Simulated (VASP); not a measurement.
# AlSi15C15 (a cell with a defect) in VASP: a series of runs, part 2 of 2

VASP 6.6.1. Earlier steps stand in the parts before.

## Step 3: Single point, PBE

Contents of INCAR:

```
PREC     = Accurate       # precision mode
ENCUT    = 520            # plane-wave cutoff, eV
EDIFF    = 1E-6           # SCF threshold, eV
ISMEAR   = -1             # smearing method
SIGMA    = 0.01           # smearing width, eV
LREAL    = Auto         
LASPH    = True           # aspherical terms in the spheres
NELM     = 120            # most SCF steps
ALGO     = Normal         # electronic algorithm
ISIF     = 2              # what is computed and relaxed
LWAVE    = False          # write WAVECAR
LCHARG   = False          # write CHGCAR
GGA      = PE             # functional
NELECT   = 125.0        
NBANDS   = 82             # bands
GGA_COMPAT= False
```

Contents of KPOINTS:

```
Automatic mesh
0
Gamma
  1 1 1
  0.25 0.25 0.25
```

Contents of POSCAR:

```
AlSi15C15
1.0
    6.1879230200      0.0000000589      0.0000000000
   -3.0939615610      5.3588985106      0.0000000000
    0.0000000000      0.0000000000     10.1287833700
Si Al C
15 1 15
Direct
    0.3378850360      0.1698257345      0.9361271184
    0.0234815403      0.0405501601      0.6712938114
   -0.0074575169     -0.0071432056      0.1870887488
    0.3353694694      0.6682948313      0.9364356448
    0.1565125567      0.8382939930      0.4356915447
    0.0024594803      0.5111353689      0.6840221964
   -0.0036677279      0.4914730461      0.1900171702
    0.8349315992      0.1698239743      0.9360301986
    0.6631414919      0.3367507599      0.4410527116
    0.5058103720      0.0069105349      0.6849711043
    0.4948216070     -0.0054858948      0.1884487984
    0.8382546373      0.6742154181      0.9328655378
    0.6734829212      0.8272707786      0.4393581230
    0.5099944088      0.5098277512      0.6829194872
    0.4892162696      0.4921881250      0.1892814722
    0.1457775766      0.2854281566      0.4565347387
    0.3479329841      0.1780829130      0.7528600919
    0.1542041892      0.3184971509      0.2496436869
    0.0011483934      0.0027826429     -0.0007091594
    0.3386680255      0.6720458446      0.7494387006
    0.1611210411      0.8264283361      0.2466532403
   -0.0067160540      0.5035575301      0.5015983585
   -0.0001192482      0.5026036231      0.0004399337
    0.8376430302      0.1787909135      0.7518257487
    0.6605122910      0.3302224871      0.2507300742
    0.4974831927     -0.0015772990      0.4989948872
    0.5007177135      0.0018044271      0.0012273821
    0.8475978655      0.6893359553      0.7452268378
    0.6555966814      0.8260221225      0.2472241104
    0.5045195769      0.5031366784      0.5017711588
    0.5024569268      0.5027638545      0.0000916673
```

Potentials or basis: VASP PAW PBE potentials, release 64 (Si, Al, C).

Started as:

```sh
> cat potpaw_PBE.64/Si/POTCAR potpaw_PBE.64/Al/POTCAR potpaw_PBE.64/C/POTCAR > POTCAR
> mpirun -np 1 vasp_std > vasp.out
```

OUTCAR:

```text
PREC = Accurate
   ENCUT = 520
   EDIFF = 1E-6
   ISMEAR = -1
   LREAL = Auto
   LASPH = True
   NELM = 120
   ISIF = 2
   GGA = PE
   NELECT = 125.0

 ion  position               nearest neighbor table
   1  0.338  0.170  0.936-  17 1.86  27 1.89  31 1.90  19 1.91   8 3.08  12 3.08   4 3.09  15 3.09
                             4 3.10  10 3.10  12 3.11   8 3.11  11 3.12   3 3.14  14 3.15
   2  0.023  0.041  0.671-  24 1.92  17 1.93  28 2.03  16 2.54  14 2.96   6 2.98   5 2.99  13 3.02
                            10 3.10  10 3.11
   3  0.993  0.993  0.187-  18 1.86  21 1.89  19 1.90  29 1.91   5 3.04   7 3.07  13 3.07  15 3.08
                            11 3.09  12 3.09  11 3.10  15 3.11   8 3.11   7 3.11   1 3.14  16 3.15
   4  0.335  0.668  0.936-  20 1.89  31 1.90  27 1.90  23 1.91   8 3.09   1 3.09  12 3.09  11 3.09
                            12 3.09   1 3.10   8 3.10  15 3.11   6 3.12  10 3.13  14 3.13   7 3.15
   5  0.157  0.838  0.436-  22 1.91  21 1.92  26 1.94  16 2.81  13 2.96   2 2.99   3 3.04   6 3.07
                             9 3.08  11 3.09   7 3.11   9 3.11  10 3.14
   6  0.002  0.511  0.684-  22 1.85  28 1.89  24 1.91  20 1.92   2 2.98  14 3.04  16 3.05   9 3.06
                             5 3.07  12 3.07  10 3.09  10 3.10   4 3.12   8 3.14  14 3.14
   7  0.996  0.491  0.190-  18 1.87  21 1.88  25 1.90  23 1.92  15 3.05   3 3.07  11 3.09   8 3.10
                            11 3.10   5 3.11   9 3.11   3 3.11  15 3.14   4 3.15
   8  0.835  0.170  0.936-  24 1.87  19 1.90  23 1.90  27 1.91   1 3.08  12 3.08   4 3.09  10 3.09
                             7 3.10   4 3.10  12 3.11   3 3.11   1 3.11  11 3.14   6 3.14
   9  0.663  0.337  0.441-  30 1.85  22 1.87  26 1.91  25 1.93  13 3.00  14 3.01  10 3.04  16 3.06
                             6 3.06   5 3.08  15 3.10   7 3.11   5 3.11  11 3.15  16 3.16
  10  0.506  0.007  0.685-  26 1.88  17 1.89  24 1.90  20 1.91   9 3.04  14 3.09   6 3.09   8 3.09
                             6 3.10   2 3.10  14 3.10   1 3.10  13 3.11   2 3.11   4 3.13   5 3.14
  11  0.495  0.995  0.188-  29 1.86  21 1.88  27 1.90  25 1.91   3 3.09   7 3.09  15 3.09   5 3.09
                             4 3.09  15 3.10   7 3.10   3 3.10   1 3.12   8 3.14  13 3.15   9 3.15
  12  0.838  0.674  0.933-  19 1.88  28 1.90  23 1.91  31 1.92   6 3.07   8 3.08   1 3.08  14 3.08
                             3 3.09   4 3.09   4 3.09   1 3.11   8 3.11
  13  0.673  0.827  0.439-  30 1.85  29 1.95  26 1.96  16 2.89   5 2.96  14 3.00   9 3.00   2 3.02
                             3 3.07  15 3.11  10 3.11  11 3.15
  14  0.510  0.510  0.683-  30 1.84  20 1.91  17 1.91  28 1.92   2 2.96  13 3.00   9 3.01  16 3.02
                             6 3.04  12 3.08  10 3.09  10 3.10   4 3.13   6 3.14   1 3.15
  15  0.489  0.492  0.189-  29 1.88  25 1.89  18 1.90  31 1.92   7 3.05   3 3.08  11 3.09   1 3.09
                            11 3.10   9 3.10   3 3.11  13 3.11   4 3.11   7 3.14
  16  0.146  0.285  0.457-  30 1.99  22 2.05  18 2.10   2 2.54   5 2.81  13 2.89  14 3.02   6 3.05
                             9 3.06   3 3.15   9 3.16
  17  0.348  0.178  0.753-   1 1.86  10 1.89  14 1.91   2 1.93
  18  0.154  0.318  0.250-   3 1.86   7 1.87  15 1.90  16 2.10
  19  0.001  0.003  0.999-  12 1.88   8 1.90   3 1.90   1 1.91
  20  0.339  0.672  0.749-   4 1.89  10 1.91  14 1.91   6 1.92
  21  0.161  0.826  0.247-  11 1.88   7 1.88   3 1.89   5 1.92
  22  0.993  0.504  0.502-   6 1.85   9 1.87   5 1.91  16 2.05
  23  1.000  0.503  0.000-   8 1.90   4 1.91  12 1.91   7 1.92
  24  0.838  0.179  0.752-   8 1.87  10 1.90   6 1.91   2 1.92
  25  0.661  0.330  0.251-  15 1.89   7 1.90  11 1.91   9 1.93
  26  0.497  0.998  0.499-  10 1.88   9 1.91   5 1.94  13 1.96
  27  0.501  0.002  0.001-   1 1.89  11 1.90   4 1.90   8 1.91
  28  0.848  0.689  0.745-   6 1.89  12 1.90  14 1.92   2 2.03
  29  0.656  0.826  0.247-  11 1.86  15 1.88   3 1.91  13 1.95
  30  0.505  0.503  0.502-  14 1.84   9 1.85  13 1.85  16 1.99
  31  0.502  0.503  0.000-   4 1.90   1 1.90  15 1.92  12 1.92

  LATTYP: Found a hexagonal cell.
 ALAT       =     6.1879230200
 C/A-ratio  =     1.6368631829

  Lattice vectors:

 A1 = (   6.1879230200,   0.0000000589,   0.0000000000)
 A2 = (  -3.0939615610,   5.3588985106,   0.0000000000)
 A3 = (   0.0000000000,   0.0000000000,  10.1287833700)

[... 158 lines left out ...]
   ICHARG =      2    charge: 1-file 2-atom 10-const
   ISPIN  =      1    spin polarized calculation?
   LNONCOLLINEAR =      F non collinear calculations
   LSORBIT =      F    spin-orbit coupling
   LASPH  =      T    aspherical Exc in radial PAW
   ENCUT  =  520.0 eV  38.22 Ry    6.18 a.u.  11.51 11.51 18.83*2*pi/ulx,y,z
   NELM   =    120;   NELMIN=  2; NELMDL= -5     # of ELM steps
   EDIFF  = 0.1E-05   stopping-criterion for ELM
   LREAL  =      T    real-space projection
   EDIFFG = 0.1E-04   stopping-criterion for IOM
   NSW    =      0    number of steps for IOM
   IBRION =     -1    ionic relax: 0-MD 1-quasi-New 2-CG
   NFREE  =      0    steps in history (QN), initial steepest desc. (CG)
   ISIF   =      2    stress and relaxation
   ISYM   =      2    0-nonsym 1-usesym 2-fastsym
   POTIM  = 0.5000    time-step for ionic-motion
   TEBEG  =    0.0;   TEEND  =   0.0 temperature during run
   PSTRESS=    0.0 pullay stress
   NELECT =     125.0000    total number of electrons
   NUPDOWN=      -1.0000    fix difference up-down
   EMIN   =  10.00;   EMAX   =-10.00  energy-range for DOS
   EFERMI =   0.00;   METHOD = LEGACY
   ISMEAR =    -1;   SIGMA  =   0.01  broadening in eV -4-tet -1-fermi 0-gaus
   EFERMI_NEDOS =   21; number of points for ismear=-14 and -15
   IALGO  =     38    algorithm
   IMIX   =      4    mixing-type and parameters
     AMIX     =   0.40;   BMIX     =  1.00
     AMIX_MAG =   1.60;   BMIX_MAG =  1.00
  volume/ion in A,a.u.               =      10.83        73.12
  Fermi-wavevector in a.u.,A,eV,Ry     =   1.177567  2.225279 18.866707  1.386664
  Thomas-Fermi vector in A             =   2.313911
   LORBIT       =      0    0 simple, 1 ext, 2 COOP (PROOUT), +10 PAW based schemes
   GGA     = PE    functional components
   LHFCALC =     F    Hartree Fock is set to
   AEXX    =    0.0000 exact exchange contribution
   IVDW    =     0    specifies the selected vdW correction
   LEPSILON=     F    determine dielectric tensor
   LRPA    =     F    only Hartree local field effects (RPA)
 non-spin polarized calculation
  energy-cutoff  :      520.00
  volume of cell :      335.88
 maximum number of plane-waves:      9024
 NGX is ok and might be reduce to    48

 number of electron     125.0000000 magnetization

 Free energy of the ion-electron system (eV)
  ---------------------------------------------------
  ext. energy  EPLUGINS =         0.00000000
  ---------------------------------------------------
  free energy    TOTEN  =      -212.59612635 eV

  energy without entropy =     -212.59128936  energy(sigma->0) =     -212.59370786

 E-fermi :   9.6498     XC(G=0): -11.2804

 val. band max:        9.6402787009   @ k =  -0.2500  -0.2500   0.2500
 cond. band min:       9.6670396751   @ k =   0.2500   0.5000   0.2500
 fundamental gap:      0.0267609743
 Fermi energy:         9.6497530612

 k-point     1 :       0.2500    0.2500    0.2500
  band No.  band energies     occupation
      1      -6.8015      2.00000
      2      -6.0345      2.00000
      3      -5.8323      2.00000
      4      -5.7430      2.00000
      5      -5.1654      2.00000
      6      -5.0595      2.00000
[... 451 lines left out ...]
     73      13.1563      0.00000
     74      13.2329      0.00000
 [bands above 74 left out]

------------------------ aborting loop because EDIFF is reached ----------------------------------------

  FORCE on cell =-STRESS in cart. coord.  units (eV):
  Direction    XX          YY          ZZ          XY          YZ          ZX
  --------------------------------------------------------------------------------------
  -------------------------------------------------------------------------------------
  Total       20.0836173     14.0936926     30.2270114     -0.5379058      8.0608196      0.0908210
  in kB       95.8020493     67.2291558    144.1876532     -2.5658963     38.4513918      0.4332307
  external PRESSURE =     102.4062861 kB  Pullay stress =       0.0000000 kB

 VOLUME and BASIS-vectors are now :
 -----------------------------------------------------------------------------
  energy-cutoff  :      520.00
  volume of cell :      335.88
      direct lattice vectors                 reciprocal lattice vectors
     6.187923020  0.000000059  0.000000000     0.161605112  0.093302757  0.000000000
    -3.093961561  5.358898511  0.000000000    -0.000000002  0.186605511  0.000000000
     0.000000000  0.000000000 10.128783370     0.000000000  0.000000000  0.098728541

 POSITION                                       TOTAL-FORCE (eV/Angst)
 -----------------------------------------------------------------------------------
      1.56537      0.91008      9.48183        -0.207604      0.035675      0.080176
      0.01984      0.21730      6.79939        -0.145577     -0.154488      0.157959
      3.06992      5.32062      1.89498        -0.008705      0.058824      0.013348
      0.00756      3.58132      9.48495        -0.128852      0.019502     -0.003739
     -1.62516      4.49233      4.41303        -0.128847     -0.375117      0.162075
     -1.56621      2.73912      6.92831         0.071442     -0.055935     -0.201608
[... 23 lines left out ...]
      1.56524      2.69626      5.08233         0.044925     -0.217685      0.174811
      1.55363      2.69426      0.00093         0.084559     -0.037250     -0.022108
 -----------------------------------------------------------------------------------
    total drift:                                0.004875     -0.037581     -0.023454

  FREE ENERGIE OF THE ION-ELECTRON SYSTEM (eV)
  ---------------------------------------------------
  free  energy   TOTEN  =      -212.5961263493 eV

  energy  without entropy=     -212.5912893610  energy(sigma->0) =     -212.59370786
```

Run time: 4.8 min. Hardware: 1 thread of Intel Xeon 8481C, shared host; peak memory 0.47 GiB.

Results:

```yaml
Free_energy: -212.5961 eV
Largest_force: 0.767 eV/Å
```

Forces in eV/Å, atoms in the order of the input:
```
Si  -0.208  0.036  0.080
Si  -0.146 -0.154  0.158
Si  -0.009  0.059  0.013
Si  -0.129  0.020 -0.004
Si  -0.129 -0.375  0.162
Si   0.071 -0.056 -0.202
Si  -0.052  0.117 -0.021
Si  -0.075  0.046 -0.031
Si   0.581 -0.137 -0.032
Si   0.072 -0.051 -0.036
Si  -0.223  0.095 -0.032
Si  -0.090  0.042 -0.013
Si  -0.118  0.643 -0.400
Si   0.159  0.058  0.362
Si  -0.168 -0.029  0.015
Al  -0.468 -0.166 -0.110
C   -0.113  0.137 -0.070
C    0.281  0.021  0.026
C    0.091 -0.050  0.007
C   -0.103  0.088 -0.017
C    0.303 -0.072 -0.194
C    0.077  0.120 -0.062
C    0.059 -0.030 -0.048
C   -0.167  0.018  0.174
C    0.097 -0.098  0.005
C    0.159  0.089  0.013
C    0.126 -0.030 -0.009
C   -0.240  0.072 -0.007
C    0.230 -0.158  0.118
C    0.045 -0.218  0.175
C    0.085 -0.037 -0.022
```

Levels at points of the mesh, in eV from the Fermi level:
```
           k point  band 60  band 61  band 62  band 63  band 64  band 65
(0.25, 0.25, 0.25)    -2.68    -2.48    -0.73     0.02     1.17     1.63
```

Caveat: the k points lie up to 0.59 Å⁻¹ apart, too coarse for converged energies and pressures of a metal; the cell carries a net charge on a neutralising background, which shifts energy and pressure; the cell is charged against a uniform background, so pressure and absolute levels hang on convention; an odd number of electrons without spin polarisation forces a metal; a magnetic or distorted state may lie lower.

## Step 4: Single point, PBE

Contents of INCAR:

```
SYSTEM = AlSi15C15
ALGO = Normal
EDIFF = 1E-6
ENCUT = 520
GGA = PE
GGA_COMPAT = .FALSE.
ISIF = 2
ISMEAR = -1
LASPH = .TRUE.
LCHARG = .TRUE.
LELF = .TRUE.
LREAL = Auto
LVHAR = .TRUE.
LWAVE = .FALSE.
NBANDS = 82
NELECT = 125.0
NELM = 120
PREC = Accurate
SIGMA = 0.01
```

KPOINTS is that of step 3.

POSCAR, as its differences from that of step 3:

```diff
@@ -2,5 +2,5 @@
 1.0
-    6.1879230200      0.0000000589      0.0000000000
-   -3.0939615610      5.3588985106      0.0000000000
-    0.0000000000      0.0000000000     10.1287833700
+    6.1879230237      0.0000000581      0.0000000000
+   -3.0939615622      5.3588985062      0.0000000000
+    0.0000000000      0.0000000000     10.1287833661
 Si Al C
```

Started as:

```sh
> cat potpaw_PBE.64/Si/POTCAR potpaw_PBE.64/Al/POTCAR potpaw_PBE.64/C/POTCAR > POTCAR
> mpirun -np 1 vasp_std > vasp.out
```

It took 10 min on 1 thread of Intel Xeon 8481C, shared host; peak memory 0.47 GiB.

Results (log left out):

* Free energy: -212.5961 eV
* Largest force: 0.767 eV/Å

Forces on the atoms (eV/Å):
```
Si  -0.208  0.036  0.080
Si  -0.146 -0.154  0.158
Si  -0.009  0.059  0.013
Si  -0.129  0.020 -0.004
Si  -0.129 -0.375  0.162
Si   0.071 -0.056 -0.202
Si  -0.052  0.117 -0.021
Si  -0.075  0.046 -0.031
Si   0.581 -0.137 -0.032
Si   0.072 -0.051 -0.036
Si  -0.223  0.095 -0.032
Si  -0.090  0.042 -0.013
Si  -0.118  0.643 -0.400
Si   0.159  0.058  0.362
Si  -0.168 -0.029  0.015
Al  -0.468 -0.166 -0.110
C   -0.113  0.137 -0.070
C    0.281  0.021  0.026
C    0.091 -0.050  0.007
C   -0.103  0.088 -0.017
C    0.303 -0.072 -0.194
C    0.077  0.120 -0.062
C    0.059 -0.030 -0.048
C   -0.167  0.018  0.174
C    0.097 -0.098  0.005
C    0.159  0.089  0.013
C    0.126 -0.030 -0.009
C   -0.240  0.072 -0.007
C    0.230 -0.158  0.118
C    0.045 -0.218  0.175
C    0.085 -0.037 -0.022
```

Levels at points of the mesh, in eV from the Fermi level:
| k point | band 60 | band 61 | band 62 | band 63 | band 64 | band 65 |
| --- | --- | --- | --- | --- | --- | --- |
| (0.25, 0.25, 0.25) | -2.68 | -2.48 | -0.73 | 0.02 | 1.17 | 1.63 |

Caveat: the k points lie up to 0.59 Å⁻¹ apart, too coarse for converged energies and pressures of a metal; the cell carries a net charge on a neutralising background, which shifts energy and pressure; the cell is charged against a uniform background, so pressure and absolute levels hang on convention; an odd number of electrons without spin polarisation forces a metal; a magnetic or distorted state may lie lower.

## Step 5: Single point, PBE

Contents of INCAR:

```
ALGO = Normal
EDIFF = 1E-6
ENCUT = 520
GGA = PE
GGA_COMPAT = F
ISIF = 2
ISMEAR = -1
LASPH = T
LCHARG = F
LREAL = Auto
LWAVE = F
NBANDS = 82
NELM = 120
PREC = Accurate
SIGMA = 0.01
```

KPOINTS is that of step 4.

Contents of POSCAR:

```
AlSi15C15
1.0
    6.1879230237      0.0000000581      0.0000000000
   -3.0939615622      5.3588985062      0.0000000000
    0.0000000000      0.0000000000     10.1287833661
Si Al C
15 1 15
Direct
    0.3341745875      0.1660398258      0.9373927158
    0.0099764915      0.0126207660      0.6824266014
   -0.0047881148     -0.0048281273      0.1871820101
    0.3342872415      0.6650000802      0.9379908369
    0.1724346105      0.8208039416      0.4354982945
    0.0023767774      0.5044692297      0.6887760853
   -0.0042888392      0.4917752412      0.1887082309
    0.8350526160      0.1649202517      0.9377964739
    0.6649288247      0.3392093475      0.4389033041
    0.5023029878      0.0008236159      0.6892590668
    0.4979260663     -0.0015122708      0.1877811561
    0.8358386953      0.6680681863      0.9368020363
    0.6465788489      0.8175042061      0.4354824782
    0.5063249765      0.5052690899      0.6865090717
    0.4915875767      0.4916319524      0.1878279926
    0.1574936093      0.3133854982      0.4467395565
    0.3408829477      0.1712060624      0.7500685260
    0.1570377200      0.3218351850      0.2487842592
   -0.0002410608     -0.0018582186      0.0005813280
    0.3368090114      0.6671913814      0.7507201110
    0.1627413536      0.8296872225      0.2503868312
   -0.0092149678      0.5016274957      0.5055233346
   -0.0004857935      0.4989730334      0.0006317138
    0.8359515269      0.1684632112      0.7497018213
    0.6625138464      0.3314592497      0.2514161037
    0.5022844065      0.0054959268      0.5028878146
    0.4995237560     -0.0004760252      0.0006171848
    0.8414361092      0.6757519271      0.7483779448
    0.6589112330      0.8271666366      0.2494650299
    0.5061827360      0.5029984055      0.5038927539
    0.5011344936      0.4994748644      0.0003654127
```

Started as:

```sh
> cat potpaw_PBE.64/Si/POTCAR potpaw_PBE.64/Al/POTCAR potpaw_PBE.64/C/POTCAR > POTCAR
> mpirun -np 1 vasp_std > vasp.out
```

Wall time 7.3 min (1 thread of Intel Xeon (Emerald Rapids), shared host); peak memory 0.48 GiB.

The run converged. Its results:

| Item | Value |
| --- | --- |
| Free energy | -231.4023 eV |
| Pressure | -0.3 GPa |
| Largest force | 1.019 eV/Å |
| Band gap on the k mesh | zero (an odd number of electrons rules out a gap without spin polarisation) |

Forces on the atoms (eV/Å):
```
Si  -0.187  0.062  0.132
Si   0.034 -0.626 -0.041
Si  -0.059  0.062  0.045
Si  -0.098  0.039 -0.015
Si   0.249  0.220  0.603
Si   0.002  0.014 -0.239
Si  -0.038  0.079  0.023
Si  -0.083  0.062  0.037
Si   0.510 -0.254  0.062
Si   0.089 -0.134 -0.277
Si  -0.150  0.121  0.043
Si  -0.106  0.036 -0.081
Si  -0.367  0.915  0.258
Si   0.157  0.102  0.214
Si  -0.140 -0.053  0.037
Al  -0.411 -0.164 -0.381
C   -0.194  0.113 -0.167
C    0.246  0.001  0.033
C    0.099 -0.039 -0.012
C   -0.128  0.078  0.040
C    0.014 -0.163 -0.120
C    0.047  0.007 -0.107
C    0.040 -0.013 -0.037
C   -0.024  0.226 -0.079
C    0.092 -0.085 -0.051
C   -0.001 -0.289 -0.220
C    0.161 -0.058  0.005
C   -0.231  0.097  0.082
C    0.289 -0.046 -0.033
C    0.122 -0.259  0.278
C    0.065 -0.051 -0.033
```

Stress tensor (GPa, compression positive):
```
-0.05 -0.34  0.34
-0.34 -2.47  1.58
 0.34  1.58  1.66
```

Levels at points of the mesh, in eV from the Fermi level:
```tsv
k point	band 58	band 59	band 60	band 61	band 62	band 63	band 64	band 65
(0.25, 0.25, 0.25)	-2.57	-2.30	-2.17	-1.96	-0.01	0.88	1.69	2.37
```

Caveat: the k points lie up to 0.59 Å⁻¹ apart, too coarse for converged energies and pressures of a metal; an odd number of electrons without spin polarisation forces a metal; a magnetic or distorted state may lie lower.
